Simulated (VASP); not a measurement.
# BiO (R3m) in VASP: settings compared

The runs below take BiO through single point, with LDA, PBE.

Program: VASP 6.6.1. These are calculated values, not measurements. Logs are shortened: lines on timing, memory, paths and dates and some standing lists are left out, and cuts for length are marked.

### 1 The cell of the first run

It takes space group R3m (No. 160, trigonal). Conventional cell: a = 4.000 Å, b = 4.000 Å, c = 9.367 Å, α = 90.00°, β = 90.00°, γ = 120.00°. Within 3.2 Å of Bi (site symmetry 3m) lie 4 O at 2.41 to 2.44 Å. O (site symmetry 3m) has 4 Bi at 2.41 to 2.44 Å within 3.2 Å.

### 2 Single point, LDA

Contents of INCAR:

```
PREC = Accurate
ENCUT = 600
EDIFF = 1E-6
ISMEAR = 0
SIGMA = 0.1
LREAL = F
LASPH = T
NELM = 120
ALGO = Normal
ISIF = 2
LWAVE = F
LCHARG = T
GGA = CA
LELF = T
LVHAR = T
NBANDS = 18
GGA_COMPAT = F
```

Contents of KPOINTS:

```
regular mesh
0
Gamma
  6 6 6
```

Contents of POSCAR:

```
BiO
1.0
    1.9998985427      1.1546419620      3.1223286876
   -1.9998985427      1.1546419620      3.1223286876
    0.0000000000     -2.3092839240      3.1223286876
Bi O
1 1
Direct
    0.0072720000      0.0072720000      0.0072720000
    0.2677280000      0.2677280000      0.2677280000
```

Potentials or basis: VASP PAW LDA potentials, release 64 (Bi_d, O).

The run is started by

```bash
$ cat potpaw_LDA.64/Bi_d/POTCAR potpaw_LDA.64/O/POTCAR > POTCAR
$ mpirun -np 1 vasp_std > vasp.out
```

OUTCAR:

```text
PREC = Accurate
   ENCUT = 600
   EDIFF = 1E-6
   ISMEAR = 0
   LREAL = F
   LASPH = T
   NELM = 120
   ISIF = 2
   GGA = CA

 ion  position               nearest neighbor table
   1  0.007  0.007  0.007-   2 2.41   2 2.41   2 2.41   2 2.44
   2  0.268  0.268  0.268-   1 2.41   1 2.41   1 2.41   1 2.44

  LATTYP: Found a trigonal (rhomboedric) cell.
 ALAT       =     3.8835201396
 COS(alpha) =     0.4696106438

  Lattice vectors:

 A1 = (   1.9998985427,   1.1546419620,   3.1223286876)
 A2 = (  -1.9998985427,   1.1546419620,   3.1223286876)
 A3 = (   0.0000000000,  -2.3092839240,   3.1223286876)

Analysis of symmetry for initial positions (statically):
=====================================================================
 Subroutine PRICEL returns:
 Original cell was already a primitive cell.

 Routine SETGRP: Setting up the symmetry group for a
 trigonal (rhombohedral) supercell.

 Subroutine GETGRP returns: Found  6 space group operations
 (whereof  6 operations were pure point group operations)
 out of a pool of 12 trial point group operations.

The static configuration has the point symmetry C_3v.

Analysis of symmetry for dynamics (positions and initial velocities):
=====================================================================
 Subroutine PRICEL returns:
 Original cell was already a primitive cell.

 Routine SETGRP: Setting up the symmetry group for a
 trigonal (rhombohedral) supercell.

 Subroutine GETGRP returns: Found  6 space group operations
 (whereof  6 operations were pure point group operations)
 out of a pool of 12 trial point group operations.

The dynamic configuration has the point symmetry C_3v.

 Subroutine INISYM returns: Found  6 space group operations
 (whereof  6 operations are pure point group operations),
 and found     1 'primitive' translations

----------------------------------------------------------------------------------------

                                     Primitive cell

  volume of cell :      43.2599

  direct lattice vectors                    reciprocal lattice vectors
     1.999898543  1.154641962  3.122328688     0.250012683  0.144344890  0.106757925
    -1.999898543  1.154641962  3.122328688    -0.250012683  0.144344890  0.106757925
     0.000000000 -2.309283924  3.122328688     0.000000000 -0.288689779  0.106757925

  length of vectors
     3.883520140  3.883520140  3.883520140     0.307797082  0.307797082  0.307797082

  position of ions in fractional coordinates (direct lattice)
     0.007272000  0.007272000  0.007272000
     0.267728000  0.267728000  0.267728000

  ion indices of the primitive-cell ions
   primitive index   ion index
                 1           1
                 2           2

----------------------------------------------------------------------------------------

 KPOINTS: regular mesh

Automatic generation of k-mesh.
 Grid dimensions read from file:
 generate k-points for:    6    6    6

 Generating k-lattice:

  Cartesian coordinates                     Fractional coordinates (reciprocal lattice)
     0.041668780  0.024057482  0.017792988     0.166666667  0.000000000 -0.000000000
    -0.041668780  0.024057482  0.017792988     0.000000000  0.166666667 -0.000000000
     0.000000000 -0.048114963  0.017792988    -0.000000000 -0.000000000  0.166666667

  Length of vectors
     0.051299514  0.051299514  0.051299514

  Shift w.r.t. Gamma in fractional coordinates (k-lattice)
     0.000000000  0.000000000  0.000000000

 Subroutine IBZKPT returns following result:
 ===========================================

 Found     32 irreducible k-points:

 Following reciprocal coordinates:
            Coordinates               Weight
  0.000000  0.000000  0.000000      1.000000
  0.166667 -0.000000  0.000000      6.000000
  0.333333 -0.000000  0.000000      6.000000
  0.500000 -0.000000  0.000000      3.000000
  0.166667  0.166667  0.000000      6.000000
  0.333333  0.166667  0.000000     12.000000
[... 16 lines left out ...]
  0.500000  0.500000  0.166667      6.000000
 -0.333333  0.500000  0.166667     12.000000
 [... further k-points ...]
   k-points           NKPTS =     32   k-points in BZ     NKDIM =     32   number of bands    NBANDS=     18
   number of dos      NEDOS =    301   number of ions     NIONS =      2
   total plane-waves  NPLWV =  32768
   dimension x,y,z NGX =    32 NGY =   32 NGZ =   32
   dimension x,y,z NGXF=    64 NGYF=   64 NGZF=   64
   ions per type =               1   1
   NGX,Y,Z   is equivalent  to a cutoff of  13.70, 13.70, 13.70 a.u.
   NGXF,Y,Z  is equivalent  to a cutoff of  27.40, 27.40, 27.40 a.u.
 SYSTEM =  unknown system
   PREC   = accura    normal or accurate (medium, high low for compatibility)
   ISTART =      0    job   : 0-new  1-cont  2-samecut
   ICHARG =      2    charge: 1-file 2-atom 10-const
   ISPIN  =      1    spin polarized calculation?
   LNONCOLLINEAR =      F non collinear calculations
   LSORBIT =      F    spin-orbit coupling
   LASPH  =      T    aspherical Exc in radial PAW
   ENCUT  =  600.0 eV  44.10 Ry    6.64 a.u.   7.76  7.76  7.76*2*pi/ulx,y,z
   NELM   =    120;   NELMIN=  2; NELMDL= -5     # of ELM steps
   EDIFF  = 0.1E-05   stopping-criterion for ELM
   LREAL  =      F    real-space projection
[... 7 lines left out ...]
   TEBEG  =    0.0;   TEEND  =   0.0 temperature during run
   PSTRESS=    0.0 pullay stress
   NELECT =      21.0000    total number of electrons
   NUPDOWN=      -1.0000    fix difference up-down
   EMIN   =  10.00;   EMAX   =-10.00  energy-range for DOS
   EFERMI =   0.00;   METHOD = LEGACY
   ISMEAR =     0;   SIGMA  =   0.10  broadening in eV -4-tet -1-fermi 0-gaus
   EFERMI_NEDOS =   21; number of points for ismear=-14 and -15
   IALGO  =     38    algorithm
   IMIX   =      4    mixing-type and parameters
     AMIX     =   0.40;   BMIX     =  1.00
     AMIX_MAG =   1.60;   BMIX_MAG =  1.00
  volume/ion in A,a.u.               =      21.63       145.97
  Fermi-wavevector in a.u.,A,eV,Ry     =   1.286628  2.431374 22.523229  1.655411
  Thomas-Fermi vector in A             =   2.418691
   LORBIT       =      0    0 simple, 1 ext, 2 COOP (PROOUT), +10 PAW based schemes
   GGA     = CA    functional components
   LHFCALC =     F    Hartree Fock is set to
   AEXX    =    0.0000 exact exchange contribution
   IVDW    =     0    specifies the selected vdW correction
   LEPSILON=     F    determine dielectric tensor
   LRPA    =     F    only Hartree local field effects (RPA)
 non-spin polarized calculation
 Gauss-broadening in eV      SIGMA  =   0.10
  energy-cutoff  :      600.00
  volume of cell :       43.26
 maximum number of plane-waves:      1458
   NGX = 15   NGY = 15   NGZ = 15

 number of electron      20.9999999 magnetization

 Free energy of the ion-electron system (eV)
  ---------------------------------------------------
  ext. energy  EPLUGINS =         0.00000000
  ---------------------------------------------------
  free energy    TOTEN  =       -11.28396744 eV

  energy without entropy =      -11.27822371  energy(sigma->0) =      -11.28109557

 E-fermi :   6.3617     XC(G=0): -10.1515

 val. band max:        6.3389628115   @ k =  -0.3333   0.3333   0.3333
 cond. band min:       6.3707161886   @ k =   0.5000   0.1667   0.0000
 fundamental gap:      0.0317533771
 Fermi energy:         6.3616752811

 k-point     1 :       0.0000    0.0000    0.0000
  band No.  band energies     occupation
      1     -17.3956      2.00000
      2     -17.3956      2.00000
      3     -17.3801      2.00000
      4     -17.3508      2.00000
      5     -17.3508      2.00000
      6     -13.0262      2.00000
[... 10 lines left out ...]
     17      16.6869      0.00000
     18      18.2837      0.00000

 k-point     2 :       0.1667   -0.0000    0.0000
  band No.  band energies     occupation
      1     -17.4102      2.00000
      2     -17.3895      2.00000
      3     -17.3746      2.00000
      4     -17.3501      2.00000
      5     -17.3485      2.00000
      6     -12.8617      2.00000
[... 10 lines left out ...]
     17      16.1291      0.00000
     18      19.3183      0.00000

 k-point     3 :       0.3333   -0.0000    0.0000
  band No.  band energies     occupation
      1     -17.4413      2.00000
      2     -17.3843      2.00000
      3     -17.3723      2.00000
      4     -17.3414      2.00000
      5     -17.3327      2.00000
      6     -12.4969      2.00000
[... 10 lines left out ...]
     17      16.8078      0.00000
     18      20.0371      0.00000

 k-point     4 :       0.5000   -0.0000    0.0000
  band No.  band energies     occupation
      1     -17.4569      2.00000
      2     -17.3847      2.00000
      3     -17.3740      2.00000
      4     -17.3340      2.00000
      5     -17.3219      2.00000
      6     -12.2915      2.00000
[... 10 lines left out ...]
     17      16.6703      0.00000
     18      19.9476      0.00000

 k-point     5 :       0.1667    0.1667    0.0000
  band No.  band energies     occupation
      1     -17.4230      2.00000
      2     -17.3785      2.00000
      3     -17.3690      2.00000
      4     -17.3571      2.00000
      5     -17.3451      2.00000
      6     -12.8041      2.00000
[... 10 lines left out ...]
     17      17.6435      0.00000
     18      18.5517      0.00000

 k-point     6 :       0.3333    0.1667    0.0000
  band No.  band energies     occupation
      1     -17.4498      2.00000
      2     -17.3732      2.00000
      3     -17.3612      2.00000
      4     -17.3543      2.00000
      5     -17.3329      2.00000
      6     -12.5027      2.00000
[... 307 lines left out ...]
 k-point    21 :      -0.3333    0.3333    0.1667
  band No.  band energies     occupation
      1     -17.4706      2.00000
      2     -17.3719      2.00000
      3     -17.3541      2.00000
      4     -17.3409      2.00000
      5     -17.3321      2.00000
      6     -12.0988      2.00000
[... 10 lines left out ...]
     17      18.7832      0.00000
     18      20.1036      0.00000

 k-point    22 :      -0.1667    0.3333    0.1667
  band No.  band energies     occupation
      1     -17.4667      2.00000
      2     -17.3706      2.00000
      3     -17.3571      2.00000
      4     -17.3417      2.00000
      5     -17.3336      2.00000
      6     -12.2461      2.00000
[... 10 lines left out ...]
     17      19.0004      0.00000
     18      20.1097      0.00000

 k-point    23 :       0.5000    0.5000    0.1667
  band No.  band energies     occupation
      1     -17.4929      2.00000
      2     -17.3721      2.00000
      3     -17.3452      2.00000
      4     -17.3365      2.00000
      5     -17.3217      2.00000
      6     -12.0992      2.00000
[... 10 lines left out ...]
     17      18.9534      0.00000
     18      20.3125      0.00000

 k-point    24 :      -0.3333    0.5000    0.1667
  band No.  band energies     occupation
      1     -17.4881      2.00000
      2     -17.3699      2.00000
      3     -17.3512      2.00000
      4     -17.3363      2.00000
      5     -17.3224      2.00000
      6     -12.0342      2.00000
[... 10 lines left out ...]
     17      19.0133      0.00000
     18      21.0672      0.00000

 [... further k-points ...]

------------------------ aborting loop because EDIFF is reached ----------------------------------------

  FORCE on cell =-STRESS in cart. coord.  units (eV):
  Direction    XX          YY          ZZ          XY          YZ          ZX
  --------------------------------------------------------------------------------------
  -------------------------------------------------------------------------------------
  Total       -1.3322303     -1.3322303     -1.2798609      0.0000000      0.0000000      0.0000000
  in kB      -49.3406344    -49.3406344    -47.4010730      0.0000000      0.0000000      0.0000000
  external PRESSURE =     -48.6941139 kB  Pullay stress =       0.0000000 kB

 VOLUME and BASIS-vectors are now :
 -----------------------------------------------------------------------------
  energy-cutoff  :      600.00
  volume of cell :       43.26
      direct lattice vectors                 reciprocal lattice vectors
     1.999898543  1.154641962  3.122328688     0.250012683  0.144344890  0.106757925
    -1.999898543  1.154641962  3.122328688    -0.250012683  0.144344890  0.106757925
     0.000000000 -2.309283924  3.122328688     0.000000000 -0.288689779  0.106757925

 POSITION                                       TOTAL-FORCE (eV/Angst)
 -----------------------------------------------------------------------------------
      0.00000      0.00000      0.06812         0.000000     -0.000000      0.082166
      0.00000      0.00000      2.50780         0.000000      0.000000     -0.082166
 -----------------------------------------------------------------------------------
    total drift:                                0.000000      0.000000     -0.000250

  FREE ENERGIE OF THE ION-ELECTRON SYSTEM (eV)
  ---------------------------------------------------
  free  energy   TOTEN  =       -11.2839674353 eV

  energy  without entropy=      -11.2782237083  energy(sigma->0) =      -11.28109557
```

Wall time 15 s (1 thread of Intel Xeon Platinum 8375C at 2.90GHz (Ice Lake), shared host); peak memory 0.17 GiB.

What came out:

| Property | Result |
| --- | --- |
| Free energy | -11.2840 eV |
| Pressure | -4.9 GPa |
| Largest force | 0.082 eV/Å |
| Band gap on the k mesh | zero (an odd number of electrons rules out a gap without spin polarisation) |

Forces in eV/Å, atoms in the order of the input:
```
Bi   0.000  0.000  0.082
O    0.000  0.000 -0.082
```

Stress tensor (GPa, compression positive):
```
-4.93  0.00  0.00
 0.00 -4.93  0.00
 0.00  0.00 -4.74
```

Caveat: the cell stands under tension; spin-orbit coupling is left out, which moves the levels of the heavy elements; an odd number of electrons without spin polarisation forces a metal; a magnetic or distorted state may lie lower.

### 3 Single point, PBE

Contents of INCAR:

```
ALGO = Normal ; EDIFF = 1E-6
ENCUT = 600 ; GGA = PE
GGA_COMPAT = F ; ISIF = 2
ISMEAR = -5 ; LASPH = T
LCHARG = F ; LREAL = F
LWAVE = F ; NBANDS = 18
NELECT = 21.1 ; NELM = 120
PREC = Accurate ; SIGMA = 0.1
```

Contents of KPOINTS:

```
k-points
0
Gamma
  6 6 6
```

POSCAR is that of step 2.

Potentials or basis: VASP PAW PBE potentials, release 64 (Bi_d, O).

The run is started by

```bash
$ cat potpaw_PBE.64/Bi_d/POTCAR potpaw_PBE.64/O/POTCAR > POTCAR
$ mpirun -np 1 vasp_std > vasp.out
```

It took 17 s on 1 thread of Intel Xeon Platinum 8375C at 2.90GHz (Ice Lake), shared host; peak memory 0.19 GiB.

It converged, with:

- Free energy: -9.2371 eV
- Largest force: 0.029 eV/Å

Forces in eV/Å, atoms in the order of the input:
```
Bi   0.000  0.000 -0.029
O    0.000  0.000  0.029
```

Levels at points of the mesh, in eV from the Fermi level:
| k point | band 7 | band 8 | band 9 | band 10 | band 11 | band 12 | band 13 | band 14 |
| --- | --- | --- | --- | --- | --- | --- | --- | --- |
| (0.00, 0.00, 0.00) | -10.36 | -4.35 | -4.35 | -4.09 | 2.08 | 2.08 | 2.39 | 5.28 |
| (0.50, 0.00, 0.00) | -11.50 | -4.88 | -4.68 | -4.57 | 0.19 | 2.48 | 2.80 | 6.55 |
| (0.50, 0.50, 0.00) | -11.53 | -5.74 | -5.45 | -2.75 | -2.00 | 3.17 | 3.18 | 4.51 |
| (0.50, 0.50, 0.50) | -11.10 | -5.16 | -4.88 | -4.88 | 0.40 | 2.27 | 2.27 | 6.25 |

Caveat: the cell carries a net charge on a neutralising background, which shifts energy and pressure; the cell is charged against a uniform background, so pressure and absolute levels hang on convention; spin-orbit coupling is left out, which moves the levels of the heavy elements; an odd number of electrons without spin polarisation forces a metal; a magnetic or distorted state may lie lower; tetrahedron occupations give inexact forces and stress in metals.

### 4 Single point, PBE

Contents of INCAR:

```
ALGO = Normal
EDIFF = 1E-6
ENCUT = 600
GGA = PE
GGA_COMPAT = False
ISIF = 2
ISMEAR = -4
LASPH = True
LCHARG = True
LELF = True
LREAL = False
LVHAR = True
LWAVE = False
NBANDS = 18
NELM = 120
PREC = Accurate
SIGMA = 0.1
```

KPOINTS is that of step 3.

POSCAR is that of step 3.

The run is started by

```bash
$ cat potpaw_PBE.64/Bi_d/POTCAR potpaw_PBE.64/O/POTCAR > POTCAR
$ mpirun -np 1 vasp_std > vasp.out
```

It took 17 s on 1 thread of Intel Xeon Platinum 8375C at 2.90GHz (Ice Lake), shared host; peak memory 0.19 GiB.

It converged, with:

```
Free energy            : -9.8100 eV
Pressure               : 0.4 GPa
Largest force          : 0.020 eV/Å
Band gap on the k mesh : zero (an odd number of electrons rules out a gap without spin polarisation)
```

Forces in eV/Å, atoms in the order of the input:
```
Bi   0.000  0.000 -0.020
O    0.000  0.000  0.020
```

Stress tensor (GPa, compression positive):
```
0.40 0.00 0.00
0.00 0.40 0.00
0.00 0.00 0.29
```

Levels at points of the mesh, in eV from the Fermi level:
| k point | band 8 | band 9 | band 10 | band 11 | band 12 | band 13 |
| --- | --- | --- | --- | --- | --- | --- |
| (0.00, 0.00, 0.00) | -4.32 | -4.32 | -4.06 | 2.12 | 2.12 | 2.42 |
| (0.50, 0.00, 0.00) | -4.84 | -4.64 | -4.54 | 0.23 | 2.52 | 2.84 |
| (0.50, 0.50, 0.00) | -5.70 | -5.41 | -2.71 | -1.95 | 3.21 | 3.22 |
| (0.50, 0.50, 0.50) | -5.11 | -4.85 | -4.85 | 0.44 | 2.31 | 2.31 |

Caveat: spin-orbit coupling is left out, which moves the levels of the heavy elements; an odd number of electrons without spin polarisation forces a metal; a magnetic or distorted state may lie lower.
